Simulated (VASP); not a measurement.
# BN (P6_3mc) in VASP: further runs, part 2 of 2

VASP 6.6.1. The steps go on from the part before.

## (3) Vibrations by perturbation theory, PBEsol

This run uses another cell than the first one, of 5.63 Å³/atom, 1.036 times its volume.

INCAR

```
PREC = Accurate ; ENCUT = 520
EDIFF = 1E-8 ; ISMEAR = 0
SIGMA = 0.01 ; LREAL = F
LASPH = T ; NELM = 100
ALGO = Normal ; ISIF = 2
LWAVE = F ; LCHARG = T
GGA = PS ; IBRION = 8
NSW = 1 ; LEPSILON = T
```

KPOINTS

```
regular mesh
0
Gamma
  12 12 6
```

POSCAR

```
BN
1.0
    2.5044166008      0.0000000000      0.0000000000
   -1.2522083004      2.1688883980      0.0000000000
    0.0000000000      0.0000000000      4.1442624929
B N
2 2
Direct
    0.6666666667      0.3333333333      0.9995684046
    0.3333333333      0.6666666667      0.4995684046
    0.6666666667      0.3333333333      0.6254315954
    0.3333333333      0.6666666667      0.1254315954
```

Potentials or basis: VASP PAW PBE potentials, release 64 (B, N).

Command:

```sh
$ cat potpaw_PBE.64/B/POTCAR potpaw_PBE.64/N/POTCAR > POTCAR
$ mpirun -np 1 vasp_std > vasp.out
```

OUTCAR:

```text
PREC = Accurate
   ENCUT = 520
   EDIFF = 1E-8
   ISMEAR = 0
   LREAL = F
   LASPH = T
   NELM = 100
   ISIF = 2
   GGA = PS
   IBRION = 8
   NSW = 1
   LEPSILON = T

 ion  position               nearest neighbor table
   1  0.667  0.333  1.000-   4 1.54   4 1.54   4 1.54   3 1.55
   2  0.333  0.667  0.500-   3 1.54   3 1.54   3 1.54   4 1.55
   3  0.667  0.333  0.625-   2 1.54   2 1.54   2 1.54   1 1.55
   4  0.333  0.667  0.125-   1 1.54   1 1.54   1 1.54   2 1.55

  LATTYP: Found a hexagonal cell.
 ALAT       =     2.5044166008
 C/A-ratio  =     1.6547815933

  Lattice vectors:

 A1 = (   2.5044166008,   0.0000000000,   0.0000000000)
 A2 = (  -1.2522083004,   2.1688883980,   0.0000000000)
 A3 = (   0.0000000000,   0.0000000000,   4.1442624929)

Analysis of symmetry for initial positions (statically):
=====================================================================
 Subroutine PRICEL returns:
 Original cell was already a primitive cell.

 Routine SETGRP: Setting up the symmetry group for a
 hexagonal supercell.

 Subroutine GETGRP returns: Found 12 space group operations
 (whereof  6 operations were pure point group operations)
 out of a pool of 24 trial point group operations.

[... 668 lines left out ...]
  x     0.00000     0.00000     0.00000    -7.12344    -0.00000    -4.30766
  y    -7.12344     7.12344     0.00000     0.00000    -4.43946    -0.00000
  z    -3.03794    -3.03794     3.76609    -0.00000    -0.00000     0.00000

 SECOND DERIVATIVES (NOT SYMMETRIZED)
 ------------------------------------
               1X          1Y          1Z          2X          2Y          2Z          3X          3Y          3Z          4X          4Y          4Z
  1X   -28.274530    0.000000    0.000000    0.231331    0.000000   -0.000000    4.751343    0.000000    0.000000   23.291856   -0.000000   -0.000000
  1Y     0.000000  -28.274530    0.000000    0.000000    0.231331    0.000000    0.000000    4.751343    0.000000    0.000000   23.291856    0.000000
  1Z     0.000000   -0.000000  -38.861615   -0.000000    0.000000   12.288500    0.000000    0.000000   11.293335   -0.000000    0.000000   15.279781
  2X     0.231331    0.000000    0.000000  -28.274530   -0.000000    0.000000   23.291856   -0.000000    0.000000    4.751343   -0.000000    0.000000
  2Y     0.000000    0.231331    0.000000    0.000000  -28.274530    0.000000    0.000000   23.291856    0.000000    0.000000    4.751343    0.000000
  2Z     0.000000    0.000000   12.288500    0.000000    0.000000  -38.861615    0.000000    0.000000   15.279781   -0.000000    0.000000   11.293335
  3X     4.746133    0.000000    0.000000   23.291579    0.000000    0.000000  -28.481837   -0.000000    0.000000    0.444126   -0.000000    0.000000
  3Y    -0.000000    4.746133    0.000000    0.000000   23.291579    0.000000    0.000000  -28.481837    0.000000    0.000000    0.444126    0.000000
  3Z     0.000000    0.000000   11.218990    0.000000    0.000000   15.356650    0.000000    0.000000  -41.643806    0.000000    0.000000   15.068166
  4X    23.291579    0.000000   -0.000000    4.746133    0.000000   -0.000000    0.444126    0.000000   -0.000000  -28.481837   -0.000000    0.000000
  4Y     0.000000   23.291579    0.000000    0.000000    4.746133    0.000000    0.000000    0.444126   -0.000000    0.000000  -28.481837    0.000000
  4Z     0.000000    0.000000   15.356650    0.000000   -0.000000   11.218990    0.000000    0.000000   15.068166   -0.000000    0.000000  -41.643806

 Eigenvectors and eigenvalues of the dynamical matrix
 ----------------------------------------------------

   1 f  =   34.482434 THz   216.659521 2PiTHz 1150.210182 cm-1   142.607823 meV
             X         Y         Z           dx          dy          dz
      1.252208  0.722963  4.142474    -0.000000    0.000000    0.655321
     -0.000000  1.445926  2.070343    -0.000000    0.000000   -0.655321
      1.252208  0.722963  2.591953     0.000000   -0.000000    0.265621
     -0.000000  1.445926  0.519821     0.000000   -0.000000   -0.265621
[... 71 lines left out ...]
  12 f/i=    0.001626 THz     0.010219 2PiTHz    0.054252 cm-1     0.006726 meV
             X         Y         Z           dx          dy          dz
      1.252208  0.722963  4.142474    -0.463494    0.054839   -0.000000
     -0.000000  1.445926  2.070343    -0.463494    0.054839   -0.000000
      1.252208  0.722963  2.591953    -0.527513    0.062414   -0.000000
     -0.000000  1.445926  0.519821    -0.527513    0.062414   -0.000000

--------------------------------------------------------------------------------------------------------

 MACROSCOPIC STATIC DIELECTRIC TENSOR IONIC CONTRIBUTION
 ------------------------------------------------------
           1.886369    -0.000000    -0.000000
          -0.000000     1.886369     0.000000
          -0.000000     0.000000     2.205817
 ------------------------------------------------------

 ELASTIC MODULI CONTR FROM IONIC RELAXATION (kBar)
 Direction    XX          YY          ZZ          XY          YZ          ZX
 --------------------------------------------------------------------------------
 XX        -299.8012    200.2143     61.8234     -0.0000     -0.0000      0.0000
 YY         200.2143   -299.8012     61.8234      0.0000      0.0000     -0.0000
 ZZ          61.8234     61.8234    -76.7598     -0.0000      0.0000     -0.0000
 XY          -0.0000      0.0000     -0.0000   -250.0078      0.0000      0.0000
 YZ          -0.0000      0.0000      0.0000      0.0000    -99.6676      0.0000
 ZX           0.0000     -0.0000     -0.0000      0.0000      0.0000    -89.6372
 --------------------------------------------------------------------------------

 PIEZOELECTRIC TENSOR IONIC CONTR  for field in x, y, z        (C/m^2)
          XX          YY          ZZ          XY          YZ          ZX
  --------------------------------------------------------------------------------
  x    -0.00000     0.00000     0.00000    -0.00000    -0.00000     0.38693
  y     0.00000    -0.00000    -0.00000    -0.00000     0.40800    -0.00000
  z     0.31185     0.31185    -0.38719    -0.00000     0.00000    -0.00000
```

stdout:

```text
POSCAR found type information on POSCAR B N
 POSCAR found :  2 types and       4 ions
 scaLAPACK will be used
 -----------------------------------------------------------------------------
|                                                                             |
|                                                                             |
[... 47 lines left out ...]
 first order change of Fermi-energy  -0.12537E-04
 force on displaced ion       3 direction 1 : -28.482   0.000  -0.000
 Born effective charge ion    3 direction 1 :  -1.814   0.000   0.000
 Linear response progress:
 first order change of Fermi-energy   0.11622E+02
 force on displaced ion       3 direction 3 :   0.000  -0.000 -41.644
 Born effective charge ion    3 direction 3 :   0.000   0.000  -1.910
 Born effective charges drift removed
 Linear response finished
```

It took 5.3 min on 1 thread of AMD EPYC 9R45 (Zen 5), shared host; peak memory 0.36 GiB.

What came out:

- Electronic dielectric tensor (diagonal): 4.55, 4.55, 4.71
- Born charges (mean of the diagonal): B +1.85; N -1.85 e
- Highest phonon frequency at Γ, LO-TO splitting left out: 1150 cm⁻¹

Phonon frequencies in cm⁻¹ (negative: imaginary):
```tsv
q point	frequencies
(0.000, 0.000, 0.000)	0 0 0 471 471 1028 1028 1032 1088 1118 1118 1150
```

Electronic dielectric tensor:
```
4.55 0.00 0.00
0.00 4.55 0.00
0.00 0.00 4.71
```

Born effective charge tensors (e):
atom 1, B
```
1.81 0.00 0.00
0.00 1.81 0.00
0.00 0.00 1.91
```
atom 2, B
```
1.81 0.00 0.00
0.00 1.81 0.00
0.00 0.00 1.91
```
atom 3, N
```
-1.81  0.00  0.00
 0.00 -1.81  0.00
 0.00  0.00 -1.91
```
atom 4, N
```
-1.81  0.00  0.00
 0.00 -1.81  0.00
 0.00  0.00 -1.91
```

Caveat: the cell wasn't relaxed at this level first, which shifts response properties; the PAW data sets were made with another functional, which shifts forces and pressure a little.

## (4) Vibrations by perturbation theory, PBEsol

This run uses another cell than the first one, of 5.77 Å³/atom, 1.063 times its volume.

INCAR

```
ALGO = Normal ; EDIFF = 1E-8
ENCUT = 520 ; GGA = PS
IBRION = 8 ; ISIF = 2
ISMEAR = 0 ; LASPH = T
LCHARG = F ; LEPSILON = T
LREAL = F ; LWAVE = F
NBANDS = 16 ; NELM = 80
NSW = 1 ; PREC = Accurate
SIGMA = 0.01
```

KPOINTS

```
k-points
0
Gamma
  12 12 6
```

POSCAR

```
BN
1.0
    2.5260461541      0.0000000000      0.0000000000
   -1.2630230770      2.1876201405      0.0000000000
    0.0000000000      0.0000000000      4.1791181387
B N
2 2
Direct
    0.6666666667      0.3333333333      0.9996631404
    0.3333333333      0.6666666667      0.4996631404
    0.6666666667      0.3333333333      0.6253368596
    0.3333333333      0.6666666667      0.1253368596
```

Potentials or basis: VASP PAW PBE potentials, release 64 (B, N).

Command:

```sh
$ cat potpaw_PBE.64/B/POTCAR potpaw_PBE.64/N/POTCAR > POTCAR
$ mpirun -np 1 vasp_std > vasp.out
```

OUTCAR:

```text
EDIFF = 1E-8
   ENCUT = 520
   GGA = PS
   IBRION = 8
   ISIF = 2
   ISMEAR = 0
   LASPH = T
   LEPSILON = T
   LREAL = F
   NELM = 80
   NSW = 1
   PREC = Accurate

 ion  position               nearest neighbor table
   1  0.667  0.333  1.000-   4 1.55   4 1.55   4 1.55   3 1.56
   2  0.333  0.667  0.500-   3 1.55   3 1.55   3 1.55   4 1.56
   3  0.667  0.333  0.625-   2 1.55   2 1.55   2 1.55   1 1.56
   4  0.333  0.667  0.125-   1 1.55   1 1.55   1 1.55   2 1.56

  LATTYP: Found a hexagonal cell.
 ALAT       =     2.5260461541
 C/A-ratio  =     1.6544108396

  Lattice vectors:

 A1 = (   2.5260461541,   0.0000000000,   0.0000000000)
 A2 = (  -1.2630230770,   2.1876201405,   0.0000000000)
 A3 = (   0.0000000000,   0.0000000000,   4.1791181387)

Analysis of symmetry for initial positions (statically):
[... 791 lines left out ...]
  4X    21.684122    0.000000    0.000000    4.734428    0.000000    0.000000    0.429326    0.000000    0.000000  -26.847876   -0.000000   -0.000000
  4Y     0.000000   21.684122   -0.000000    0.000000    4.734428   -0.000000    0.000000    0.429326    0.000000   -0.000000  -26.847876    0.000000
  4Z    -0.000000    0.000000   14.960880   -0.000000    0.000000    9.941623    0.000000    0.000000   14.460371   -0.000000    0.000000  -39.362874

 Eigenvectors and eigenvalues of the dynamical matrix
 ----------------------------------------------------

   1 f  =   33.896109 THz   212.975536 2PiTHz 1130.652502 cm-1   140.182981 meV
             X         Y         Z           dx          dy          dz
      1.263023  0.729207  4.177710     0.000000    0.000000   -0.639775
     -0.000000  1.458413  2.088151     0.000000    0.000000    0.639775
      1.263023  0.729207  2.613357    -0.000000   -0.000000   -0.301145
     -0.000000  1.458413  0.523798    -0.000000   -0.000000    0.301145
[... 71 lines left out ...]
  12 f/i=    0.001082 THz     0.006801 2PiTHz    0.036105 cm-1     0.004476 meV
             X         Y         Z           dx          dy          dz
      1.263023  0.729207  4.177710     0.000000   -0.000000    0.466735
     -0.000000  1.458413  2.088151     0.000000   -0.000000    0.466735
      1.263023  0.729207  2.613357     0.000000   -0.000000    0.531186
     -0.000000  1.458413  0.523798     0.000000   -0.000000    0.531186

--------------------------------------------------------------------------------------------------------

 MACROSCOPIC STATIC DIELECTRIC TENSOR IONIC CONTRIBUTION
 ------------------------------------------------------
           1.978015     0.000000    -0.000000
           0.000000     1.978015     0.000000
          -0.000000     0.000000     2.326715
 ------------------------------------------------------

 ELASTIC MODULI CONTR FROM IONIC RELAXATION (kBar)
 Direction    XX          YY          ZZ          XY          YZ          ZX
 --------------------------------------------------------------------------------
 XX        -210.7599    153.2109     28.5274     -0.0000      0.0000     -0.0000
 YY         153.2109   -210.7599     28.5274     -0.0000      0.0000      0.0000
 ZZ          28.5274     28.5274    -28.2825      0.0000      0.0000     -0.0000
 XY          -0.0000     -0.0000      0.0000   -181.9854      0.0000     -0.0000
 YZ          -0.0000      0.0000      0.0000      0.0000    -68.8024     -0.0000
 ZX          -0.0000      0.0000     -0.0000     -0.0000     -0.0000    -60.2236
 --------------------------------------------------------------------------------

 PIEZOELECTRIC TENSOR IONIC CONTR  for field in x, y, z        (C/m^2)
          XX          YY          ZZ          XY          YZ          ZX
  --------------------------------------------------------------------------------
  x     0.00000    -0.00000     0.00000     0.00000     0.00000     0.32477
  y     0.00000     0.00000    -0.00000    -0.00000     0.34713     0.00000
  z     0.24347     0.24347    -0.24138     0.00000     0.00000    -0.00000
```

OSZICAR:

```text
N       E                     dE             d eps       ncg     rms          rms(c)
DAV:   1     0.354950139012E+02    0.35495E+02   -0.83398E+03  2432   0.976E+02
DAV:   2    -0.364454913309E+02   -0.71941E+02   -0.67032E+02  3512   0.230E+02
[... 161 lines left out ...]
RMM:   5    -0.258828149611E+00   -0.38429E-03    0.18735E-05  5057   0.316E-02    0.122E-02
RMM:   6    -0.258909313836E+00   -0.81164E-04   -0.38455E-06  5327   0.767E-03    0.276E-03
RMM:   7    -0.258898732271E+00    0.10582E-04   -0.21455E-06  5203   0.250E-03    0.317E-04
RMM:   8    -0.258898323928E+00    0.40834E-06   -0.30336E-07  5540   0.345E-04    0.171E-04
RMM:   9    -0.258898050609E+00    0.27332E-06    0.63575E-08  5529   0.125E-04    0.124E-05
RMM:  10    -0.258898059490E+00   -0.88804E-08   -0.54636E-08  5768   0.160E-05    0.569E-06
 Linear response finished
```

Run time: 5.7 min. Hardware: 1 thread of AMD EPYC 9R45 (Zen 5), shared host; peak memory 0.4 GiB.

Results:

```
Electronic dielectric tensor (diagonal)                 : 4.57, 4.57, 4.73
Born charges (mean of the diagonal)                     : B +1.86; N -1.86 e
Highest phonon frequency at Γ, LO-TO splitting left out : 1131 cm⁻¹
```

Phonon frequencies in cm⁻¹ (negative: imaginary):
```tsv
q point	frequencies
(0.000, 0.000, 0.000)	0 0 0 470 470 992 992 997 1054 1085 1085 1131
```

Electronic dielectric tensor:
```
4.57 0.00 0.00
0.00 4.57 0.00
0.00 0.00 4.73
```

Born effective charge tensors (e):
atom 1, B
```
1.83 0.00 0.00
0.00 1.83 0.00
0.00 0.00 1.92
```
atom 2, B
```
1.83 0.00 0.00
0.00 1.83 0.00
0.00 0.00 1.92
```
atom 3, N
```
-1.83  0.00  0.00
 0.00 -1.83  0.00
 0.00  0.00 -1.92
```
atom 4, N
```
-1.83  0.00  0.00
 0.00 -1.83  0.00
 0.00  0.00 -1.92
```

Caveat: the cell wasn't relaxed at this level first, which shifts response properties; the PAW data sets were made with another functional, which shifts forces and pressure a little.

## (5) Elastic constants, PBEsol

INCAR

```
ALGO = Normal
EDIFF = 1E-8
ENCUT = 600
GGA = PS
IBRION = 6
ISIF = 3
ISMEAR = 0
LASPH = T
LCHARG = F
LREAL = F
LWAVE = F
NELM = 80
NFREE = 2
NSW = 1
POTIM = 0.015
PREC = Accurate
SIGMA = 0.01
```

KPOINTS is that of step 4.

POSCAR

```
BN
1.0
    2.4746362855      0.0000000000      0.0000000000
   -1.2373181427      2.1430978883      0.0000000000
    0.0000000000      0.0000000000      4.0964963808
B N
2 2
Direct
    0.6666666667      0.3333333333      0.9994351503
    0.3333333333      0.6666666667      0.4994351503
    0.6666666667      0.3333333333      0.6255648497
    0.3333333333      0.6666666667      0.1255648497
```

Command:

```sh
$ cat potpaw_PBE.64/B/POTCAR potpaw_PBE.64/N/POTCAR > POTCAR
$ mpirun -np 1 vasp_std > vasp.out
```

Wall time 7.5 min (1 thread of AMD EPYC 9R45 (Zen 5), shared host); peak memory 0.32 GiB.

It converged, with:

```yaml
Voigt_bulk_modulus: 512 GPa
Highest_phonon_frequency_at_Γ_LO-TO_splitting_left_out: 1180 cm⁻¹
```

Phonon frequencies in cm⁻¹ (negative: imaginary):
```csv
q point,frequencies
"(0.000, 0.000, 0.000)",0 0 0 474 474 1079 1080 1080 1138 1165 1165 1180
```

Elastic tensor in Voigt notation (GPa, in the Cartesian axes of the cell as first typed):
```
1158  238  125    0    0    0
 238 1158  125    0    0    0
 125  125 1315    0    0    0
   0    0    0  367    0    0
   0    0    0    0  367    0
   0    0    0    0    0  460
```

Clamped-ion elastic tensor (GPa):
```
1204  210  112    0    0    0
 210 1204  112    0    0    0
 112  112 1333    0    0    0
   0    0    0  382    0    0
   0    0    0    0  382    0
   0    0    0    0    0  497
```

On the elastic constants: the cell is under a pressure of 35.6 GPa, the mean of the first three numbers on the first "in kB" line of OUTCAR. By the convention of its IBRION = 6 tables, VASP leaves the pressure out of the nine constants of the upper-left block (C11, C12, …, C33). The slopes of stress against strain, which give the moduli and decide stability, include it. So 35.6 GPa was added to those nine, and the others, such as C44, are unchanged. That makes C11 1158 GPa in place of 1123, and the Voigt bulk modulus 512 GPa in place of 476.

Caveat: the cell is under stress, which shifts elastic constants; the PAW data sets were made with another functional, which shifts forces and pressure a little.
